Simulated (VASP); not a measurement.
The system is BaZrO3.

```
CELL_PARAMETERS angstrom
4.20535 0.00000 0.00000
0.00000 4.20535 0.00000
0.00000 0.00000 4.20535
ATOMIC_POSITIONS crystal
Ba 0.00000 0.00000 0.00000
Zr 0.50000 0.50000 0.50000
O 0.00000 0.50000 0.50000
O 0.50000 0.00000 0.50000
O 0.50000 0.50000 0.00000
```

Base run:

* Program: VASP 6.6.1
* Functional: PBE
* Potentials or basis: VASP PAW PBE potentials, release 64 (Ba_sv, Zr_sv, O)
* Cutoff: 520 eV
* k mesh: 6 × 6 × 6
* Occupations: fermi-dirac, width 0.02 eV
* Spin: no spin polarisation

Its results: band gap on the k mesh 3.17 eV (least direct gap 3.40 eV); pressure 3.4 GPa.

Problem. The run is repeated on the same cell with these changes: functional from PBE to r2SCAN; occupations from fermi-dirac, width 0.02 eV to gaussian, width 0.01 eV. What comes out?

Solution. Band gap on the k mesh 3.68 eV (least direct gap 3.93 eV); pressure 1.0 GPa.

Caveats: spin-orbit coupling is left out, which moves the levels of the heavy elements; the cell stands under pressure (at least some runs); the PAW data sets were made with another functional, which shifts forces and pressure a little (at least some runs).

A k mesh can miss the band edges.

Wall-clock times with 5 atoms in the input: PBE single point, 18 s; r2SCAN single point, 63 s. They ran on one MPI rank of Intel Xeon Platinum 8488C (Sapphire Rapids). Launch command: `mpirun -np 1 vasp_std > vasp.out`. The times give a sense of scale, and aren't a controlled comparison. The hosts were shared, so the times are rough.
